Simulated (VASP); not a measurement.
# Yb (P6/mmm) in VASP: a series of runs

The runs below take Yb through single point, with PBE.

All numbers are computed with VASP 6.6.1; they aren't measurements. Logs are shortened: lines on timing, memory, paths and dates and some standing lists are left out, and cuts for length are marked.

## 1. The cell of the first run

Symmetry: P6/mmm, No. 191, hexagonal system. Conventional cell: a = 5.901 Å, b = 5.901 Å, c = 3.514 Å, α = 90.00°, β = 90.00°, γ = 120.00°. Within 4.6 Å of Yb (site symmetry 6/mmm) lie 14 Yb at 3.51 to 3.83 Å. Yb (site symmetry -6m2) has 11 Yb at 3.41 to 3.83 Å within 4.5 Å.

This isn't the form of Yb at room conditions, which is fcc.

## 2. Single point, PBE

Contents of INCAR:

```
SYSTEM = Yb
  ALGO = Normal
  EDIFF = 1E-6
  ENCUT = 520
  GGA = PE
  ISIF = 2
  ISMEAR = -1
  LASPH = .True.
  LCHARG = .False.
  LREAL = .False.
  LWAVE = .False.
  NBANDS = 43
  NELM = 100
  PREC = Accurate
  SIGMA = 0.1
```

Contents of KPOINTS:

```
k-points
0
Gamma
  8 8 12
  0 0 0
```

Contents of POSCAR:

```
Yb
1.0
    5.9011126308      0.0000000000      0.0000000000
   -2.9505563154      5.1105134489      0.0000000000
    0.0000000000      0.0000000000      3.5144852078
Yb
3
Direct
    1.0000000000      1.0000000000      0.0000000000
    0.3333333333      0.6666666667      0.5000000000
    0.6666666667      0.3333333333      0.5000000000
```

Potentials or basis: VASP PAW PBE potentials, release 64 (Yb).

The run is started by

```console
$ cat potpaw_PBE.64/Yb/POTCAR > POTCAR
$ mpirun -np 1 vasp_std > vasp.out
```

OUTCAR:

```text
SYSTEM = Yb
   EDIFF = 1E-6
   ENCUT = 520
   GGA = PE
   ISIF = 2
   ISMEAR = -1
   LASPH = .True.
   LREAL = .False.
   NELM = 100
   PREC = Accurate

 ion  position               nearest neighbor table
   1  0.000  0.000  0.000-
   2  0.333  0.667  0.500-   3 3.41   3 3.41   3 3.41
   3  0.667  0.333  0.500-   2 3.41   2 3.41   2 3.41

  LATTYP: Found a hexagonal cell.
 ALAT       =     5.9011126308
 C/A-ratio  =     0.5955631468

  Lattice vectors:

 A1 = (   5.9011126308,   0.0000000000,   0.0000000000)
 A2 = (  -2.9505563154,   5.1105134489,   0.0000000000)
 A3 = (   0.0000000000,   0.0000000000,   3.5144852078)

Analysis of symmetry for initial positions (statically):
=====================================================================
 Subroutine PRICEL returns:
 Original cell was already a primitive cell.

 Routine SETGRP: Setting up the symmetry group for a
 hexagonal supercell.

 Subroutine GETGRP returns: Found 24 space group operations
 (whereof 24 operations were pure point group operations)
 out of a pool of 24 trial point group operations.

The static configuration has the point symmetry D_6h.

Analysis of symmetry for dynamics (positions and initial velocities):
=====================================================================
 Subroutine PRICEL returns:
 Original cell was already a primitive cell.

 Routine SETGRP: Setting up the symmetry group for a
 hexagonal supercell.

 Subroutine GETGRP returns: Found 24 space group operations
 (whereof 24 operations were pure point group operations)
 out of a pool of 24 trial point group operations.

The dynamic configuration has the point symmetry D_6h.

 Subroutine INISYM returns: Found 24 space group operations
 (whereof 24 operations are pure point group operations),
 and found     1 'primitive' translations

----------------------------------------------------------------------------------------

                                     Primitive cell

  volume of cell :     105.9888

  direct lattice vectors                    reciprocal lattice vectors
     5.901112631  0.000000000  0.000000000     0.169459568  0.097837527  0.000000000
    -2.950556315  5.110513449  0.000000000     0.000000000  0.195675055  0.000000000
     0.000000000  0.000000000  3.514485208     0.000000000  0.000000000  0.284536693

  length of vectors
     5.901112631  5.901112631  3.514485208     0.195675055  0.195675055  0.284536693

  position of ions in fractional coordinates (direct lattice)
     0.000000000  0.000000000  0.000000000
     0.333333333  0.666666667  0.500000000
     0.666666667  0.333333333  0.500000000

  ion indices of the primitive-cell ions
   primitive index   ion index
                 1           1
                 2           2
                 3           3

----------------------------------------------------------------------------------------

 KPOINTS: k-points

Automatic generation of k-mesh.
 Grid dimensions read from file:
 generate k-points for:    8    8   12

 Generating k-lattice:

  Cartesian coordinates                     Fractional coordinates (reciprocal lattice)
     0.021182446  0.012229691  0.000000000     0.125000000  0.000000000  0.000000000
     0.000000000  0.024459382  0.000000000     0.000000000  0.125000000  0.000000000
     0.000000000  0.000000000  0.023711391     0.000000000  0.000000000  0.083333333

  Length of vectors
     0.024459382  0.024459382  0.023711391

  Shift w.r.t. Gamma in fractional coordinates (k-lattice)
     0.000000000  0.000000000  0.000000000

 Subroutine IBZKPT returns following result:
 ===========================================

 Found     70 irreducible k-points:

 Following reciprocal coordinates:
            Coordinates               Weight
  0.000000  0.000000  0.000000      1.000000
  0.125000  0.000000  0.000000      6.000000
  0.250000  0.000000  0.000000      6.000000
  0.375000  0.000000  0.000000      6.000000
  0.500000  0.000000  0.000000      3.000000
  0.125000  0.125000  0.000000      6.000000
[... 16 lines left out ...]
  0.250000  0.000000  0.166667     12.000000
  0.375000  0.000000  0.166667     12.000000
 [... further k-points ...]
   k-points           NKPTS =     70   k-points in BZ     NKDIM =     70   number of bands    NBANDS=     43
   number of dos      NEDOS =    301   number of ions     NIONS =      3
   total plane-waves  NPLWV =  64512
   dimension x,y,z NGX =    48 NGY =   48 NGZ =   28
   dimension x,y,z NGXF=    96 NGYF=   96 NGZF=   56
   ions per type =               3
   NGX,Y,Z   is equivalent  to a cutoff of  13.52, 13.52, 13.24 a.u.
   NGXF,Y,Z  is equivalent  to a cutoff of  27.05, 27.05, 26.49 a.u.
 SYSTEM =  Yb
   PREC   = accura    normal or accurate (medium, high low for compatibility)
   ISTART =      0    job   : 0-new  1-cont  2-samecut
   ICHARG =      2    charge: 1-file 2-atom 10-const
   ISPIN  =      1    spin polarized calculation?
   LNONCOLLINEAR =      F non collinear calculations
   LSORBIT =      F    spin-orbit coupling
   LASPH  =      T    aspherical Exc in radial PAW
   ENCUT  =  520.0 eV  38.22 Ry    6.18 a.u.  10.97 10.97  6.53*2*pi/ulx,y,z
   NELM   =    100;   NELMIN=  2; NELMDL= -5     # of ELM steps
   EDIFF  = 0.1E-05   stopping-criterion for ELM
   LREAL  =      F    real-space projection
   EDIFFG = 0.1E-04   stopping-criterion for IOM
   NSW    =      0    number of steps for IOM
   IBRION =     -1    ionic relax: 0-MD 1-quasi-New 2-CG
   NFREE  =      0    steps in history (QN), initial steepest desc. (CG)
   ISIF   =      2    stress and relaxation
   ISYM   =      2    0-nonsym 1-usesym 2-fastsym
   POTIM  = 0.5000    time-step for ionic-motion
   TEBEG  =    0.0;   TEEND  =   0.0 temperature during run
   PSTRESS=    0.0 pullay stress
   NELECT =      72.0000    total number of electrons
   NUPDOWN=      -1.0000    fix difference up-down
   EMIN   =  10.00;   EMAX   =-10.00  energy-range for DOS
   EFERMI =   0.00;   METHOD = LEGACY
   ISMEAR =    -1;   SIGMA  =   0.10  broadening in eV -4-tet -1-fermi 0-gaus
   EFERMI_NEDOS =   21; number of points for ismear=-14 and -15
   IALGO  =     38    algorithm
   IMIX   =      4    mixing-type and parameters
     AMIX     =   0.40;   BMIX     =  1.00
     AMIX_MAG =   1.60;   BMIX_MAG =  1.00
  volume/ion in A,a.u.               =      35.33       238.42
  Fermi-wavevector in a.u.,A,eV,Ry     =   1.439126  2.719555 28.178820  2.071085
  Thomas-Fermi vector in A             =   2.558017
   LORBIT       =      0    0 simple, 1 ext, 2 COOP (PROOUT), +10 PAW based schemes
   GGA     = PE    functional components
   LHFCALC =     F    Hartree Fock is set to
   AEXX    =    0.0000 exact exchange contribution
   IVDW    =     0    specifies the selected vdW correction
   LEPSILON=     F    determine dielectric tensor
   LRPA    =     F    only Hartree local field effects (RPA)
 non-spin polarized calculation
  energy-cutoff  :      520.00
  volume of cell :      105.99
 maximum number of plane-waves:      2878
 NGX is ok and might be reduce to    48

 number of electron      72.0000021 magnetization

 Free energy of the ion-electron system (eV)
  ---------------------------------------------------
  ext. energy  EPLUGINS =         0.00000000
  ---------------------------------------------------
  free energy    TOTEN  =       -10.62191564 eV

  energy without entropy =      -10.33991885  energy(sigma->0) =      -10.48091725

 E-fermi :   1.6299     XC(G=0):  -9.5205

 val. band max:        1.6270273457   @ k =   0.1250   0.0000   0.2500
 cond. band min:       1.6316709585   @ k =   0.3750   0.0000   0.3333
 fundamental gap:      0.0046436129
 Fermi energy:         1.6299329033

 k-point     1 :       0.0000    0.0000    0.0000
  band No.  band energies     occupation
      1     -50.1973      2.00000
      2     -50.1698      2.00000
      3     -50.1664      2.00000
      4     -22.6719      2.00000
      5     -22.6719      2.00000
      6     -22.5329      2.00000
[... 35 lines left out ...]
     42       4.9770      0.00000
     43       4.9770      0.00000

 k-point     2 :       0.1250    0.0000    0.0000
  band No.  band energies     occupation
      1     -50.1962      2.00000
      2     -50.1707      2.00000
      3     -50.1666      2.00000
      4     -22.6846      2.00000
      5     -22.6737      2.00000
      6     -22.5165      2.00000
[... 35 lines left out ...]
     42       4.7711      0.00000
     43       5.0855      0.00000

 k-point     3 :       0.2500    0.0000    0.0000
  band No.  band energies     occupation
      1     -50.1934      2.00000
      2     -50.1731      2.00000
      3     -50.1670      2.00000
      4     -22.7086      2.00000
      5     -22.6660      2.00000
      6     -22.4818      2.00000
[... 35 lines left out ...]
     42       4.2645      0.00000
     43       5.2007      0.00000

 k-point     4 :       0.3750    0.0000    0.0000
  band No.  band energies     occupation
      1     -50.1895      2.00000
      2     -50.1766      2.00000
      3     -50.1674      2.00000
      4     -22.7276      2.00000
      5     -22.6371      2.00000
      6     -22.4785      2.00000
[... 863 lines left out ...]
     42       4.6493      0.00000
     43       4.7734      0.00000

 k-point    23 :       0.2500    0.0000    0.1667
  band No.  band energies     occupation
      1     -50.1903      2.00000
      2     -50.1704      2.00000
      3     -50.1644      2.00000
      4     -22.6937      2.00000
      5     -22.6545      2.00000
      6     -22.4897      2.00000
[... 35 lines left out ...]
     42       4.3167      0.00000
     43       4.6679      0.00000

 k-point    24 :       0.3750    0.0000    0.1667
  band No.  band energies     occupation
      1     -50.1866      2.00000
      2     -50.1738      2.00000
      3     -50.1648      2.00000
      4     -22.7104      2.00000
      5     -22.6311      2.00000
      6     -22.4903      2.00000
[... 35 lines left out ...]
     42       3.8886      0.00000
     43       4.4763      0.00000

 [... further k-points ...]

------------------------ aborting loop because EDIFF is reached ----------------------------------------

  FORCE on cell =-STRESS in cart. coord.  units (eV):
  Direction    XX          YY          ZZ          XY          YZ          ZX
  --------------------------------------------------------------------------------------
  -------------------------------------------------------------------------------------
  Total       -0.3642415     -0.3642415     -0.3963053     -0.0000000      0.0000000      0.0000000
  in kB       -5.5060462     -5.5060462     -5.9907370     -0.0000000      0.0000000      0.0000000
  external PRESSURE =      -5.6676098 kB  Pullay stress =       0.0000000 kB

 VOLUME and BASIS-vectors are now :
 -----------------------------------------------------------------------------
  energy-cutoff  :      520.00
  volume of cell :      105.99
      direct lattice vectors                 reciprocal lattice vectors
     5.901112631  0.000000000  0.000000000     0.169459568  0.097837527  0.000000000
    -2.950556315  5.110513449  0.000000000     0.000000000  0.195675055  0.000000000
     0.000000000  0.000000000  3.514485208     0.000000000  0.000000000  0.284536693

 POSITION                                       TOTAL-FORCE (eV/Angst)
 -----------------------------------------------------------------------------------
      0.00000      0.00000      0.00000        -0.000000      0.000000     -0.000000
     -0.00000      3.40701      1.75724         0.000000      0.000000     -0.000000
      2.95056      1.70350      1.75724        -0.000000      0.000000      0.000000
 -----------------------------------------------------------------------------------
    total drift:                               -0.000000      0.000000     -0.000000

  FREE ENERGIE OF THE ION-ELECTRON SYSTEM (eV)
  ---------------------------------------------------
  free  energy   TOTEN  =       -10.6219156432 eV

  energy  without entropy=      -10.3399188473  energy(sigma->0) =      -10.48091725
```

Wall time 45 min (1 thread of Intel Xeon Platinum 8259CL at 2.50GHz (Skylake/Cascade Lake), shared host); peak memory 0.44 GiB.

What came out:

```
Free energy            : -10.6219 eV
Pressure               : -0.6 GPa
Band gap on the k mesh : zero (bands 36 and 37 overlap by 0.43 eV)
```

Caveat: spin-orbit coupling is left out, which moves the levels of the heavy elements.

[end of part 1 of 2]
